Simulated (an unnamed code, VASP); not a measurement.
One calculation of InGa2N3, two programs

The input INCAR:

```
PREC     = Accurate       # precision mode
ENCUT    = 600            # plane-wave cutoff, eV
EDIFF    = 1E-6           # SCF threshold, eV
ISMEAR   = 0              # smearing method
SIGMA    = 0.1            # smearing width, eV
LREAL    = F              # projectors in reciprocal space
LASPH    = T              # aspherical terms in the spheres
NELM     = 120            # most SCF steps
ALGO     = Normal         # electronic algorithm
ISIF     = 2              # what is computed and relaxed
LWAVE    = F              # write WAVECAR
LCHARG   = F              # write CHGCAR
GGA      = PE             # functional
NBANDS   = 36             # bands
GGA_COMPAT= F
```

KPOINTS

```
Automatic mesh
0
Gamma
  6 6 6
```

POSCAR

```
InGa2N3
1.0
    5.6079568900      0.0000000000      0.0000000000
   -2.8039784400      4.8566331300      0.0000000000
    0.0000000000      0.0000000000      3.2876752000
In Ga N
1 2 3
Direct
    0.0000000000      0.0000000000      0.5000000000
    0.6666666700      0.3333333300      0.5000000000
    0.3333333300      0.6666666700      0.5000000000
    0.0000000000      0.5000000000      0.0000000000
    0.5000000000      0.5000000000      0.0000000000
    0.5000000000      0.0000000000      0.0000000000
```

Input for the unnamed code:

```yaml
crystal:
  lattice:
    - [5.60795689, 0.0, 0.0]
    - [-2.80397844, 4.85663313, 0.0]
    - [0.0, 0.0, 3.2876752]
  atoms:
    - { symbol: In, position: [0.0, 0.0, 0.5] }
    - { symbol: Ga, position: [0.66666667, 0.33333333, 0.5] }
    - { symbol: Ga, position: [0.33333333, 0.66666667, 0.5] }
    - { symbol: "N", position: [0.0, 0.5, 0.0] }
    - { symbol: "N", position: [0.5, 0.5, 0.0] }
    - { symbol: "N", position: [0.5, 0.0, 0.0] }
basis:
  ecutwfc: 420
kpoints:
  mp_grid: { grid: [6, 6, 6] }
hamiltonian:
  xc: pbe
scf:
  occupations: { method: gaussian, width: 0.1 }
  lower_state_search: "off"
output:
  forces: true
  stress: true
  eigenvalues: true
```

Change from the starting cell: species swapped into the DyB2Rh3 type (P6/mmm, No. 191).

Alike in both runs: task single point; functional PBE; k mesh 6 × 6 × 6; occupations gaussian, width 0.1 eV; no spin polarisation.

|  | VASP | unnamed code |
| --- | --- | --- |
| version | VASP 6.6.1 | unnamed code |
| potentials or method | VASP PAW PBE potentials, release 64 (In_d, Ga_d, N) | scalar-relativistic, plane waves, PAW |
| plane-wave cutoff (eV) | 600 | 420 |
| valence electrons in the cell | 54 | 54 |

```tsv
	VASP	unnamed code	unnamed code less VASP
gap on the k mesh at the Fermi level (eV)	none	none	-
pressure (GPa)	-14.0	-14.1	-0.07
traceless stress, the component that is largest in VASP (GPa)	-16.96	-17.08	-0.118
```

A gap of «none» marks a metal or a gap that the smearing closes.

Cost of the runs:

- unnamed code: 14 s of wall time on 1 thread of an Intel Xeon at 2.5 GHz (Skylake/Cascade Lake), started by `dft run input.yaml --threads 1 --pin off --max-ram 2560MiB --backend cpu --events-out ev --progress --plain --runs-dir out`.

Each time is that of a single run on a shared host, so it is rough. A run may also have computed things that aren't shown. The unnamed code was a development build. These times show the scale of the cost.
